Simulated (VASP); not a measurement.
# BiSe3 (P4/mbm) in VASP: a series of runs

Runs on BiSe3. Level: PBE. Tasks: single point.

All numbers are computed with VASP 6.6.1; they aren't measurements. Logs are shortened: lines on timing, memory, paths and dates and some standing lists are left out, and cuts for length are marked.

## (1) The cell of the first run

It takes space group P4/mbm (No. 127, tetragonal). The conventional cell has a = 6.007 Å, b = 6.007 Å, c = 5.933 Å, α = 90.00°, β = 90.00°, γ = 90.00°. Bi (site symmetry mmm) has 8 Se at 3.00 to 3.19 Å within 4.0 Å. Within 3.3 Å of Se (site symmetry m2m) lie 5 Se at 2.37 to 3.28 Å and 2 Bi at 3.19 Å. Within 4.0 Å of Se (site symmetry 4/m) lie 4 Bi at 3.00 Å and 8 Se at 3.77 Å.

The cell was generated, and may not be a known phase.

## (2) Single point, PBE

INCAR reads:

```
ALGO     = Normal         # electronic algorithm
EDIFF    = 1E-7           # SCF threshold, eV
ENCUT    = 520            # plane-wave cutoff, eV
GGA      = PE             # functional
ISIF     = 2              # what is computed and relaxed
ISMEAR   = 0              # smearing method
LASPH    = True           # aspherical terms in the spheres
LCHARG   = True           # write CHGCAR
LELF     = True           # ELF
LREAL    = False          # projectors in reciprocal space
LVHAR    = True         
LWAVE    = False          # write WAVECAR
NBANDS   = 43             # bands
NELM     = 100            # most SCF steps
PREC     = Accurate       # precision mode
SIGMA    = 0.1            # smearing width, eV
```

KPOINTS reads:

```
k-points
0
Gamma
  4 4 4
```

POSCAR reads:

```
BiSe3
1.0
    6.0074722030      0.0000000000      0.0000000000
    0.0000000000      6.0074722030      0.0000000000
    0.0000000000      0.0000000000      5.9326732651
Bi Se
2 6
Direct
    0.0000000000      0.5000000000      0.5000000000
    0.5000000000      0.0000000000      0.5000000000
    0.8604202885      0.3604202885      0.0000000000
    0.1395797115      0.6395797115      0.0000000000
    0.3604202885      0.1395797115      0.0000000000
    0.6395797115      0.8604202885      0.0000000000
    0.5000000000      0.5000000000      0.5000000000
    0.0000000000      0.0000000000      0.5000000000
```

Potentials or basis: VASP PAW PBE potentials, release 64 (Bi_d, Se).

The run is started by

```bash
cat potpaw_PBE.64/Bi_d/POTCAR potpaw_PBE.64/Se/POTCAR > POTCAR
mpirun -np 1 vasp_std > vasp.out
```

OUTCAR:

```text
EDIFF = 1E-7
   ENCUT = 520
   GGA = PE
   ISIF = 2
   ISMEAR = 0
   LASPH = True
   LREAL = False
   NELM = 100
   PREC = Accurate

 ion  position               nearest neighbor table
   1  0.000  0.500  0.500-   7 3.00   8 3.00   8 3.00   7 3.00   3 3.19   4 3.19   3 3.19   4 3.19

   2  0.500  0.000  0.500-   7 3.00   8 3.00   7 3.00   8 3.00   5 3.19   6 3.19   5 3.19   6 3.19

   3  0.860  0.360  0.000-   4 2.37   1 3.19   1 3.19
   4  0.140  0.640  0.000-   3 2.37   1 3.19   1 3.19
   5  0.360  0.140  0.000-   6 2.37   2 3.19   2 3.19
   6  0.640  0.860  0.000-   5 2.37   2 3.19   2 3.19
   7  0.500  0.500  0.500-   1 3.00   2 3.00   2 3.00   1 3.00
   8  0.000  0.000  0.500-   1 3.00   2 3.00   1 3.00   2 3.00

  LATTYP: Found a simple tetragonal cell.
 ALAT       =     6.0074722030
 C/A-ratio  =     0.9875490164

  Lattice vectors:

 A1 = (   6.0074722030,   0.0000000000,   0.0000000000)
 A2 = (   0.0000000000,   6.0074722030,   0.0000000000)
 A3 = (   0.0000000000,   0.0000000000,   5.9326732651)

Analysis of symmetry for initial positions (statically):
=====================================================================
 Subroutine PRICEL returns:
 Original cell was already a primitive cell.

 Routine SETGRP: Setting up the symmetry group for a
 simple tetragonal supercell.

 Subroutine GETGRP returns: Found 16 space group operations
 (whereof  8 operations were pure point group operations)
 out of a pool of 16 trial point group operations.

The static configuration has the point symmetry C_4h.
 The point group associated with its full space group is D_4h.

Analysis of symmetry for dynamics (positions and initial velocities):
=====================================================================
 Subroutine PRICEL returns:
 Original cell was already a primitive cell.

 Routine SETGRP: Setting up the symmetry group for a
 simple tetragonal supercell.

 Subroutine GETGRP returns: Found 16 space group operations
 (whereof  8 operations were pure point group operations)
 out of a pool of 16 trial point group operations.

The dynamic configuration has the point symmetry C_4h.
 The point group associated with its full space group is D_4h.

 Subroutine INISYM returns: Found 16 space group operations
 (whereof  8 operations are pure point group operations),
 and found     1 'primitive' translations

[... 101 lines left out ...]
   EDIFFG = 0.1E-05   stopping-criterion for IOM
   NSW    =      0    number of steps for IOM
   IBRION =     -1    ionic relax: 0-MD 1-quasi-New 2-CG
   NFREE  =      0    steps in history (QN), initial steepest desc. (CG)
   ISIF   =      2    stress and relaxation
   ISYM   =      2    0-nonsym 1-usesym 2-fastsym
   POTIM  = 0.5000    time-step for ionic-motion
   TEBEG  =    0.0;   TEEND  =   0.0 temperature during run
   PSTRESS=    0.0 pullay stress
   NELECT =      66.0000    total number of electrons
   NUPDOWN=      -1.0000    fix difference up-down
   EMIN   =  10.00;   EMAX   =-10.00  energy-range for DOS
   EFERMI =   0.00;   METHOD = LEGACY
   ISMEAR =     0;   SIGMA  =   0.10  broadening in eV -4-tet -1-fermi 0-gaus
   EFERMI_NEDOS =   21; number of points for ismear=-14 and -15
   IALGO  =     38    algorithm
   IMIX   =      4    mixing-type and parameters
     AMIX     =   0.40;   BMIX     =  1.00
     AMIX_MAG =   1.60;   BMIX_MAG =  1.00
  volume/ion in A,a.u.               =      26.76       180.61
  Fermi-wavevector in a.u.,A,eV,Ry     =   1.105889  2.089827 16.639792  1.222990
  Thomas-Fermi vector in A             =   2.242382
   LORBIT       =      0    0 simple, 1 ext, 2 COOP (PROOUT), +10 PAW based schemes
   GGA     = PE    functional components
   LHFCALC =     F    Hartree Fock is set to
   AEXX    =    0.0000 exact exchange contribution
   IVDW    =     0    specifies the selected vdW correction
   LEPSILON=     F    determine dielectric tensor
   LRPA    =     F    only Hartree local field effects (RPA)
 non-spin polarized calculation
 Gauss-broadening in eV      SIGMA  =   0.10
  energy-cutoff  :      520.00
  volume of cell :      214.11
 maximum number of plane-waves:      5788
 NGX is ok and might be reduce to    48

 number of electron      66.0000005 magnetization

 Free energy of the ion-electron system (eV)
  ---------------------------------------------------
  ext. energy  EPLUGINS =         0.00000000
  ---------------------------------------------------
  free energy    TOTEN  =       -27.99610014 eV

  energy without entropy =      -27.95128243  energy(sigma->0) =      -27.97369129

 E-fermi :   4.3804     XC(G=0):  -9.6061

 val. band max:        4.3579483967   @ k =   0.0000   0.0000   0.5000
 cond. band min:       4.3844583613   @ k =   0.5000   0.5000   0.5000
 fundamental gap:      0.0265099647
 Fermi energy:         4.3803871162

 k-point     1 :       0.0000    0.0000    0.0000
  band No.  band energies     occupation
      1     -19.0535      2.00000
      2     -19.0395      2.00000
      3     -19.0273      2.00000
      4     -19.0273      2.00000
      5     -19.0101      2.00000
      6     -19.0052      2.00000
[... 817 lines left out ...]
     42       7.4721      0.00000
     43      11.4428      0.00000

------------------------ aborting loop because EDIFF is reached ----------------------------------------

  FORCE on cell =-STRESS in cart. coord.  units (eV):
  Direction    XX          YY          ZZ          XY          YZ          ZX
  --------------------------------------------------------------------------------------
  -------------------------------------------------------------------------------------
  Total        0.0144858      0.0144858     -0.0351886      0.0000000      0.0000000      0.0000000
  in kB        0.1083978      0.1083978     -0.2633172      0.0000000      0.0000000      0.0000000
  external PRESSURE =      -0.0155072 kB  Pullay stress =       0.0000000 kB

 VOLUME and BASIS-vectors are now :
 -----------------------------------------------------------------------------
  energy-cutoff  :      520.00
  volume of cell :      214.11
      direct lattice vectors                 reciprocal lattice vectors
     6.007472203  0.000000000  0.000000000     0.166459364  0.000000000  0.000000000
     0.000000000  6.007472203  0.000000000     0.000000000  0.166459364  0.000000000
     0.000000000  0.000000000  5.932673265     0.000000000  0.000000000  0.168558077

 POSITION                                       TOTAL-FORCE (eV/Angst)
 -----------------------------------------------------------------------------------
      0.00000      3.00374      2.96634         0.000000      0.000000      0.000000
      3.00374      0.00000      2.96634         0.000000      0.000000      0.000000
      5.16895      2.16521      0.00000        -0.020775     -0.020775      0.000000
      0.83852      3.84226      0.00000         0.020775      0.020775      0.000000
      2.16521      0.83852      0.00000        -0.020775      0.020775     -0.000000
      3.84226      5.16895      0.00000         0.020775     -0.020775      0.000000
      3.00374      3.00374      2.96634         0.000000      0.000000      0.000000
      0.00000      0.00000      2.96634         0.000000      0.000000      0.000000
 -----------------------------------------------------------------------------------
    total drift:                                0.000000      0.000000     -0.000000

  FREE ENERGIE OF THE ION-ELECTRON SYSTEM (eV)
  ---------------------------------------------------
  free  energy   TOTEN  =       -27.9961001427 eV

  energy  without entropy=      -27.9512824287  energy(sigma->0) =      -27.97369129
```

stdout:

```text
POSCAR found type information on POSCAR BiSe
 POSCAR found :  2 types and       8 ions
 scaLAPACK will be used
 LDA part: xc-table for (Slater+PW92), standard interpolation
 POSCAR, INCAR and KPOINTS ok, starting setup
 FFT: planning ... GRIDC
 FFT: planning ... GRID_SOFT
 FFT: planning ... GRID
 WAVECAR not read
 entering main loop
```

Run time: 5.4 min. Hardware: 1 thread of Intel Xeon 8259CL, shared host; peak memory 0.4 GiB.

Results:

```yaml
Free_energy: -27.9961 eV
Pressure: 0.0 GPa
Largest_force: 0.029 eV/Å
Band_gap_on_the_k_mesh: zero (bands 33 and 34 overlap by 0.51 eV)
```

Forces in eV/Å, atoms in the order of the input:
```
Bi   0.000  0.000  0.000
Bi   0.000  0.000  0.000
Se  -0.021 -0.021  0.000
Se   0.021  0.021  0.000
Se  -0.021  0.021  0.000
Se   0.021 -0.021  0.000
Se   0.000  0.000  0.000
Se   0.000  0.000  0.000
```

Caveat: spin-orbit coupling is left out, which moves the levels of the heavy elements.

## (3) Single point, PBE

This run uses another cell than the first one, of 26.63 Å³/atom.

INCAR reads:

```
SYSTEM = BiSe3
ALGO     = Normal         ! electronic algorithm
EDIFF    = 1E-6           ! SCF threshold, eV
ENCUT    = 520            ! plane-wave cutoff, eV
GGA      = PE             ! functional
ISIF     = 2              ! what is computed and relaxed
ISMEAR   = 0              ! smearing method
LASPH    = .True.         ! aspherical terms in the spheres
LCHARG   = .True.         ! write CHGCAR
LELF     = .True.         ! ELF
LREAL    = .False.        ! projectors in reciprocal space
LVHAR    = .True.       
LWAVE    = .False.        ! write WAVECAR
NBANDS   = 43             ! bands
NELM     = 80             ! most SCF steps
PREC     = Accurate       ! precision mode
SIGMA    = 0.1            ! smearing width, eV
```

KPOINTS reads:

```
k-points
0
Gamma
  6 6 6
  0 0 0
```

POSCAR reads:

```
BiSe3
1.0
    5.9803890302      0.0000000000      0.0000000000
    0.0000000000      5.9803890302      0.0000000000
    0.0000000000      0.0000000000      5.9558673407
Bi Se
2 6
Direct
    0.0000000000      0.5000000000      0.5000000000
    0.5000000000      0.0000000000      0.5000000000
    0.8592230427      0.3592230427      0.0000000000
    0.1407769573      0.6407769573      0.0000000000
    0.3592230427      0.1407769573      0.0000000000
    0.6407769573      0.8592230427      0.0000000000
    0.5000000000      0.5000000000      0.5000000000
    0.0000000000      0.0000000000      0.5000000000
```

Potentials or basis: VASP PAW PBE potentials, release 64 (Bi_d, Se).

The run is started by

```bash
cat potpaw_PBE.64/Bi_d/POTCAR potpaw_PBE.64/Se/POTCAR > POTCAR
mpirun -np 1 vasp_std > vasp.out
```

OUTCAR:

```text
SYSTEM = BiSe3
   EDIFF = 1E-6
   ENCUT = 520
   GGA = PE
   ISIF = 2
   ISMEAR = 0
   LASPH = .True.
   LREAL = .False.
   NELM = 80
   PREC = Accurate

 ion  position               nearest neighbor table
   1  0.000  0.500  0.500-   7 2.99   8 2.99   8 2.99   7 2.99   3 3.21   4 3.21   3 3.21   4 3.21

   2  0.500  0.000  0.500-   7 2.99   8 2.99   7 2.99   8 2.99   5 3.21   6 3.21   5 3.21   6 3.21

[... 1324 lines left out ...]
  -------------------------------------------------------------------------------------
  Total        0.0527711      0.0527711      0.0102064      0.0000000     -0.0000000      0.0000000
  in kB        0.3969198      0.3969198      0.0767678      0.0000000     -0.0000000      0.0000000
  external PRESSURE =       0.2902024 kB  Pullay stress =       0.0000000 kB

 VOLUME and BASIS-vectors are now :
 -----------------------------------------------------------------------------
  energy-cutoff  :      520.00
  volume of cell :      213.01
      direct lattice vectors                 reciprocal lattice vectors
     5.980389030  0.000000000  0.000000000     0.167213202  0.000000000  0.000000000
     0.000000000  5.980389030  0.000000000     0.000000000  0.167213202  0.000000000
     0.000000000  0.000000000  5.955867341     0.000000000  0.000000000  0.167901658

 POSITION                                       TOTAL-FORCE (eV/Angst)
 -----------------------------------------------------------------------------------
      0.00000      2.99019      2.97793         0.000000      0.000000      0.000000
      2.99019      0.00000      2.97793         0.000000      0.000000      0.000000
      5.13849      2.14829      0.00000        -0.014661     -0.014661      0.000000
      0.84190      3.83210      0.00000         0.014661      0.014661      0.000000
      2.14829      0.84190      0.00000        -0.014661      0.014661      0.000000
      3.83210      5.13849      0.00000         0.014661     -0.014661     -0.000000
      2.99019      2.99019      2.97793         0.000000      0.000000      0.000000
      0.00000      0.00000      2.97793         0.000000      0.000000      0.000000
 -----------------------------------------------------------------------------------
    total drift:                               -0.000000      0.000000     -0.000000

  FREE ENERGIE OF THE ION-ELECTRON SYSTEM (eV)
  ---------------------------------------------------
  free  energy   TOTEN  =       -28.0395067299 eV

  energy  without entropy=      -28.0010482364  energy(sigma->0) =      -28.02027748
```

OSZICAR:

```text
N       E                     dE             d eps       ncg     rms          rms(c)
DAV:   1     0.611074568105E+03    0.61107E+03   -0.29794E+04  3496   0.149E+03
DAV:   2     0.499673615132E+02   -0.56111E+03   -0.53626E+03  3716   0.366E+02
DAV:   3    -0.252827107230E+02   -0.75250E+02   -0.71877E+02  4286   0.147E+02
DAV:   4    -0.291818521096E+02   -0.38991E+01   -0.37961E+01  3957   0.348E+01
DAV:   5    -0.293227676365E+02   -0.14092E+00   -0.14056E+00  4662   0.685E+00    0.781E+00
DAV:   6    -0.280594998846E+02    0.12633E+01   -0.16990E+00  4482   0.732E+00    0.458E+00
DAV:   7    -0.280428735062E+02    0.16626E-01   -0.50321E-01  4009   0.247E+00    0.228E+00
DAV:   8    -0.280403592766E+02    0.25142E-02   -0.57139E-02  3910   0.148E+00    0.763E-01
DAV:   9    -0.280393466349E+02    0.10126E-02   -0.87373E-03  3852   0.492E-01    0.123E-01
DAV:  10    -0.280394225787E+02   -0.75944E-04   -0.96883E-04  4231   0.137E-01    0.572E-02
DAV:  11    -0.280395148984E+02   -0.92320E-04   -0.17090E-04  4248   0.632E-02    0.215E-02
DAV:  12    -0.280395086031E+02    0.62954E-05   -0.68523E-05  4171   0.435E-02    0.943E-03
DAV:  13    -0.280395067299E+02    0.18732E-05   -0.11362E-05  3792   0.224E-02    0.239E-03
DAV:  14    -0.280395067299E+02   -0.59117E-10   -0.11297E-06  2433   0.552E-03
   1 F= -.28039507E+02 E0= -.28020277E+02  d E =-.384585E-01
```

Run time: 9 min. Hardware: 1 thread of Intel Xeon 8259CL, shared host; peak memory 0.51 GiB.

Results:

```yaml
Free_energy: -28.0395 eV
Pressure: 0.0 GPa
Largest_force: 0.021 eV/Å
Band_gap_on_the_k_mesh: zero (bands 33 and 34 overlap by 0.63 eV)
```

Forces on the atoms (eV/Å):
```
Bi   0.000  0.000  0.000
Bi   0.000  0.000  0.000
Se  -0.015 -0.015  0.000
Se   0.015  0.015  0.000
Se  -0.015  0.015  0.000
Se   0.015 -0.015  0.000
Se   0.000  0.000  0.000
Se   0.000  0.000  0.000
```

Caveat: spin-orbit coupling is left out, which moves the levels of the heavy elements.

The gap in the log of VASP goes by the Fermi energy; the results here count the filled bands.